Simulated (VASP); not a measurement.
**BaO: single point with LDA**

The system is BaO.

```xyz
2
Lattice="0.0000 2.7222 2.7222 2.7222 0.0000 2.7222 2.7222 2.7222 0.0000" Properties=species:S:1:pos:R:3 pbc="T T T"
Ba    0.0000    0.0000    0.0000
O     2.7222    2.7222    2.7222
```

```
Program                : VASP 6.6.1
Task                   : single point
Functional             : LDA
Potentials or basis    : VASP PAW LDA potentials, release 64 (Ba_sv, O)
Cutoff                 : 600 eV
k mesh                 : 8 × 8 × 8
Occupations            : fermi-dirac, width 0.02 eV
Spin                   : no spin polarisation
Dipole correction      : no
Further INCAR settings : ALGO = Normal; EDIFF = 1e-06; NBANDS = 15
```

```json
{
  "Pressure": "1.7 GPa",
  "Band gap on the k mesh": "1.62 eV"
}
```

Levels at points of the mesh, in eV from the valence-band top:
| k point | band 5 | band 6 | band 7 | band 8 | band 9 | band 10 | band 11 | band 12 |
| --- | --- | --- | --- | --- | --- | --- | --- | --- |
| (0.00, 0.00, 0.00) | -10.18 | -0.51 | -0.51 | -0.51 | 3.54 | 4.55 | 4.55 | 4.55 |
| (0.50, 0.00, 0.00) | -10.32 | -2.30 | -1.77 | -1.77 | 4.86 | 7.26 | 7.26 | 8.22 |
| (0.50, 0.50, 0.00) | -10.89 | -0.25 | -0.25 | 0.00 | 1.62 | 6.14 | 9.14 | 9.47 |

Run time: 17 s on 1 thread of Intel(R) Xeon(R) Platinum 8259CL CPU @ 2.50GHz (Skylake/Cascade Lake), with other jobs on the host, peak memory 0.16 GiB.

Caveat: spin-orbit coupling is left out, which moves the levels of the heavy elements. A k mesh can miss the band edges.
